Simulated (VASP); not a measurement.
# WS2 in VASP: a series of runs, part 2 of 2

VASP 6.6.1. The steps go on from the part before.

### Step 5. Single point, PBE

This run uses another cell than the first one, of 17.15 Å³/atom.

INCAR

```
ALGO = Normal
EDIFF = 1E-7
ENCUT = 520
GGA = PE
ISIF = 2
ISMEAR = -1
LASPH = T
LCHARG = F
LREAL = F
LWAVE = F
NBANDS = 35
NELM = 100
PREC = Accurate
SIGMA = 0.05
```

KPOINTS

```
k-points
0
Gamma
  10 10 3
```

POSCAR

```
WS2
1.0
    3.1150838257      0.0000000000      0.0000000000
   -1.5575419129      2.6977417280      0.0000000000
    0.0000000000      0.0000000000     12.2448263589
W S
2 4
Direct
    0.6666666667      0.3333333333      0.7500000000
    0.3333333333      0.6666666667      0.2500000000
    0.6666666667      0.3333333333      0.3750000000
    0.3333333333      0.6666666667      0.8750000000
    0.6666666667      0.3333333333      0.1250000000
    0.3333333333      0.6666666667      0.6250000000
```

Potentials or basis: VASP PAW PBE potentials, release 64 (W_sv, S).

Started as:

```
> cat potpaw_PBE.64/W_sv/POTCAR potpaw_PBE.64/S/POTCAR > POTCAR
> mpirun -np 1 vasp_std > vasp.out
```

OUTCAR:

```text
EDIFF = 1E-7
   ENCUT = 520
   GGA = PE
   ISIF = 2
   ISMEAR = -1
   LASPH = T
   LREAL = F
   NELM = 100
   PREC = Accurate

 ion  position               nearest neighbor table
   1  0.667  0.333  0.750-   4 2.36   6 2.36   4 2.36   6 2.36   4 2.36   6 2.36
   2  0.333  0.667  0.250-   3 2.36   5 2.36   3 2.36   5 2.36   3 2.36   5 2.36
   3  0.667  0.333  0.375-   2 2.36   2 2.36   2 2.36
   4  0.333  0.667  0.875-   1 2.36   1 2.36   1 2.36
   5  0.667  0.333  0.125-   2 2.36   2 2.36   2 2.36
   6  0.333  0.667  0.625-   1 2.36   1 2.36   1 2.36

  LATTYP: Found a hexagonal cell.
 ALAT       =     3.1150838257
 C/A-ratio  =     3.9308176101

  Lattice vectors:

 A1 = (   3.1150838257,   0.0000000000,   0.0000000000)
 A2 = (  -1.5575419129,   2.6977417280,   0.0000000000)
 A3 = (   0.0000000000,   0.0000000000,  12.2448263589)

Analysis of symmetry for initial positions (statically):
=====================================================================
 Subroutine PRICEL returns:
 Original cell was already a primitive cell.

 Routine SETGRP: Setting up the symmetry group for a
 hexagonal supercell.

 Subroutine GETGRP returns: Found 24 space group operations
 (whereof 12 operations were pure point group operations)
 out of a pool of 24 trial point group operations.

The static configuration has the point symmetry D_3d.
 The point group associated with its full space group is D_6h.

Analysis of symmetry for dynamics (positions and initial velocities):
=====================================================================
 Subroutine PRICEL returns:
 Original cell was already a primitive cell.

 Routine SETGRP: Setting up the symmetry group for a
 hexagonal supercell.

 Subroutine GETGRP returns: Found 24 space group operations
 (whereof 12 operations were pure point group operations)
 out of a pool of 24 trial point group operations.

The dynamic configuration has the point symmetry D_3d.
 The point group associated with its full space group is D_6h.

 Subroutine INISYM returns: Found 24 space group operations
 (whereof 12 operations are pure point group operations),
 and found     1 'primitive' translations

----------------------------------------------------------------------------------------

                                     Primitive cell

  volume of cell :     102.9017

  direct lattice vectors                    reciprocal lattice vectors
     3.115083826  0.000000000  0.000000000     0.321018649  0.185340203  0.000000000
    -1.557541913  2.697741728  0.000000000     0.000000000  0.370680406  0.000000000
     0.000000000  0.000000000 12.244826359     0.000000000  0.000000000  0.081667144

  length of vectors
     3.115083826  3.115083826 12.244826359     0.370680406  0.370680406  0.081667144

  position of ions in fractional coordinates (direct lattice)
     0.666666667  0.333333333  0.750000000
     0.333333333  0.666666667  0.250000000
     0.666666667  0.333333333  0.375000000
     0.333333333  0.666666667  0.875000000
     0.666666667  0.333333333  0.125000000
[... 34 lines left out ...]

 Found     28 irreducible k-points:

 Following reciprocal coordinates:
            Coordinates               Weight
  0.000000  0.000000  0.000000      1.000000
  0.100000 -0.000000  0.000000      6.000000
  0.200000 -0.000000  0.000000      6.000000
  0.300000 -0.000000  0.000000      6.000000
  0.400000 -0.000000  0.000000      6.000000
  0.500000 -0.000000  0.000000      3.000000
[... 16 lines left out ...]
  0.300000  0.100000  0.333333     24.000000
  0.400000  0.100000  0.333333     24.000000
 [... further k-points ...]
   k-points           NKPTS =     28   k-points in BZ     NKDIM =     28   number of bands    NBANDS=     35
   number of dos      NEDOS =    301   number of ions     NIONS =      6
   total plane-waves  NPLWV =  55296
   dimension x,y,z NGX =    24 NGY =   24 NGZ =   96
   dimension x,y,z NGXF=    48 NGYF=   48 NGZF=  192
   ions per type =               2   4
   NGX,Y,Z   is equivalent  to a cutoff of  12.81, 12.81, 13.03 a.u.
   NGXF,Y,Z  is equivalent  to a cutoff of  25.62, 25.62, 26.07 a.u.
 SYSTEM =  unknown system
   PREC   = accura    normal or accurate (medium, high low for compatibility)
   ISTART =      0    job   : 0-new  1-cont  2-samecut
   ICHARG =      2    charge: 1-file 2-atom 10-const
   ISPIN  =      1    spin polarized calculation?
   LNONCOLLINEAR =      F non collinear calculations
   LSORBIT =      F    spin-orbit coupling
   LASPH  =      T    aspherical Exc in radial PAW
   ENCUT  =  520.0 eV  38.22 Ry    6.18 a.u.   5.79  5.79 22.77*2*pi/ulx,y,z
   NELM   =    100;   NELMIN=  2; NELMDL= -5     # of ELM steps
   EDIFF  = 0.1E-06   stopping-criterion for ELM
   LREAL  =      F    real-space projection
   EDIFFG = 0.1E-05   stopping-criterion for IOM
   NSW    =      0    number of steps for IOM
   IBRION =     -1    ionic relax: 0-MD 1-quasi-New 2-CG
   NFREE  =      0    steps in history (QN), initial steepest desc. (CG)
   ISIF   =      2    stress and relaxation
   ISYM   =      2    0-nonsym 1-usesym 2-fastsym
   POTIM  = 0.5000    time-step for ionic-motion
   TEBEG  =    0.0;   TEEND  =   0.0 temperature during run
   PSTRESS=    0.0 pullay stress
   NELECT =      52.0000    total number of electrons
   NUPDOWN=      -1.0000    fix difference up-down
   EMIN   =  10.00;   EMAX   =-10.00  energy-range for DOS
   EFERMI =   0.00;   METHOD = LEGACY
   ISMEAR =    -1;   SIGMA  =   0.05  broadening in eV -4-tet -1-fermi 0-gaus
   EFERMI_NEDOS =   21; number of points for ismear=-14 and -15
   IALGO  =     38    algorithm
   IMIX   =      4    mixing-type and parameters
     AMIX     =   0.40;   BMIX     =  1.00
     AMIX_MAG =   1.60;   BMIX_MAG =  1.00
  volume/ion in A,a.u.               =      17.15       115.74
  Fermi-wavevector in a.u.,A,eV,Ry     =   1.303972  2.464150 23.134581  1.700344
  Thomas-Fermi vector in A             =   2.434939
   LORBIT       =      0    0 simple, 1 ext, 2 COOP (PROOUT), +10 PAW based schemes
   GGA     = PE    functional components
   LHFCALC =     F    Hartree Fock is set to
   AEXX    =    0.0000 exact exchange contribution
   IVDW    =     0    specifies the selected vdW correction
   LEPSILON=     F    determine dielectric tensor
   LRPA    =     F    only Hartree local field effects (RPA)
 non-spin polarized calculation
  energy-cutoff  :      520.00
  volume of cell :      102.90
 maximum number of plane-waves:      2795
 NGX is ok and might be reduce to    24
   NGX = 11   NGY = 11   NGZ = 45

 number of electron      51.9999993 magnetization

 Free energy of the ion-electron system (eV)
  ---------------------------------------------------
  ext. energy  EPLUGINS =         0.00000000
  ---------------------------------------------------
  free energy    TOTEN  =       -46.96223767 eV

  energy without entropy =      -46.96223710  energy(sigma->0) =      -46.96223739

 E-fermi :   8.4438     XC(G=0): -11.0808

 val. band max:        7.9606363070   @ k =   0.0000   0.0000   0.0000
 cond. band min:       9.0330366525   @ k =   0.2000   0.2000   0.0000
 fundamental gap:      1.0724003455
 Fermi energy:         8.4438052358

 k-point     1 :       0.0000    0.0000    0.0000
  band No.  band energies     occupation
      1     -66.6304      2.00000
      2     -66.6303      2.00000
      3     -30.9503      2.00000
      4     -30.9503      2.00000
      5     -30.7376      2.00000
      6     -30.7376      2.00000
[... 901 lines left out ...]
     34      12.1801      0.00000
     35      13.0437      0.00000

 [... further k-points ...]

------------------------ aborting loop because EDIFF is reached ----------------------------------------

  FORCE on cell =-STRESS in cart. coord.  units (eV):
  Direction    XX          YY          ZZ          XY          YZ          ZX
  --------------------------------------------------------------------------------------
  -------------------------------------------------------------------------------------
  Total        8.2332659      8.2332659     10.1108207     -0.0000000      0.0000000      0.0000000
  in kB      128.1917228    128.1917228    157.4252000     -0.0000000      0.0000000      0.0000000
  external PRESSURE =     137.9362152 kB  Pullay stress =       0.0000000 kB

 VOLUME and BASIS-vectors are now :
 -----------------------------------------------------------------------------
  energy-cutoff  :      520.00
  volume of cell :      102.90
      direct lattice vectors                 reciprocal lattice vectors
     3.115083826  0.000000000  0.000000000     0.321018649  0.185340203  0.000000000
    -1.557541913  2.697741728  0.000000000     0.000000000  0.370680406  0.000000000
     0.000000000  0.000000000 12.244826359     0.000000000  0.000000000  0.081667144

 POSITION                                       TOTAL-FORCE (eV/Angst)
 -----------------------------------------------------------------------------------
      1.55754      0.89925      9.18362        -0.000000     -0.000000      0.000000
     -0.00000      1.79849      3.06121         0.000000      0.000000      0.000000
      1.55754      0.89925      4.59181         0.000000      0.000000      1.320816
     -0.00000      1.79849     10.71422        -0.000000     -0.000000      1.320816
      1.55754      0.89925      1.53060         0.000000      0.000000     -1.320816
     -0.00000      1.79849      7.65302        -0.000000     -0.000000     -1.320816
 -----------------------------------------------------------------------------------
    total drift:                               -0.000000      0.000000     -0.000000

  FREE ENERGIE OF THE ION-ELECTRON SYSTEM (eV)
  ---------------------------------------------------
  free  energy   TOTEN  =       -46.9622376728 eV

  energy  without entropy=      -46.9622371042  energy(sigma->0) =      -46.96223739
```

Run time: 82 s. Hardware: 1 thread of Intel Xeon Platinum 8259CL at 2.50GHz (Skylake/Cascade Lake), shared host; peak memory 0.26 GiB.

Results:

| Item | Value |
| --- | --- |
| Free energy | -46.9622 eV |
| Pressure | 13.8 GPa |
| Largest force | 1.321 eV/Å |
| Band gap on the k mesh | 1.07 eV (least direct gap 2.26 eV) |

Forces on the atoms (eV/Å):
```
W    0.000  0.000  0.000
W    0.000  0.000  0.000
S    0.000  0.000  1.321
S    0.000  0.000  1.321
S    0.000  0.000 -1.321
S    0.000  0.000 -1.321
```

Stress tensor (GPa, compression positive):
```
12.82  0.00  0.00
 0.00 12.82  0.00
 0.00  0.00 15.74
```

Caveat: the cell stands under pressure; spin-orbit coupling is left out, which moves the levels of the heavy elements; this functional lacks dispersion, which binds layers or chains, so the pressure and a relaxed spacing across them are unreliable; forces of over 1 eV/Å act on the atoms, so gaps and moduli don't describe the material at rest. A k mesh can miss the band edges.

### Step 6. Summary

| task | level | potentials or basis | cell | cutoff (eV) | gap on the mesh (eV) | pressure (GPa) | largest force (eV/Å) |
| --- | --- | --- | --- | --- | --- | --- | --- |
| single point | revPBE | VASP PAW PBE potentials, release 64 (W_sv, S) | a = 3.205, b = 3.205, c = 17.688 Å, angles 90.0, 90.0, 120.0°, 6 atoms, atomic positions A | 520 | 1.91 | -0.1 | - |
| relaxation of cell and atoms | LDA | VASP PAW LDA potentials, release 64 (W_sv, S) | relaxed from a = 3.180, b = 3.180, c = 12.500 Å, angles 90.0, 90.0, 120.0°, 6 atoms, atomic positions B | 600 | 0.91 | 0.0 | - |
| single point | PBEsol | VASP PAW PBE potentials, release 64 (W_sv, S) | a = 3.180, b = 3.180, c = 12.500 Å, angles 90.0, 90.0, 120.0°, 6 atoms, atomic positions C | 520 | 1.08 | 0.4 | 1.35 |
| single point | PBE | VASP PAW PBE potentials, release 64 (W_sv, S) | a = 3.115, b = 3.115, c = 12.245 Å, angles 90.0, 90.0, 120.0°, 6 atoms, atomic positions B | 520 | 1.07 | 13.8 | 1.32 |

Alike in all rows: no spin polarisation; k mesh 10 × 10 × 3; smearing fermi-dirac 0.05 eV.

Caveats: spin-orbit coupling is left out, which moves the levels of the heavy elements; the PAW data sets were made with another functional, which shifts forces and pressure a little (at least some runs); the stress differs along the axes, from -2 to 4 GPa (at least some runs); the cell stands under pressure (at least some runs); this functional lacks dispersion, which binds layers or chains, so the pressure and a relaxed spacing across them are unreliable (at least some runs); forces of over 1 eV/Å act on the atoms, so gaps and moduli don't describe the material at rest (at least some runs).

Total energies depend on the potentials used, so only differences within one code and one set of settings carry meaning.
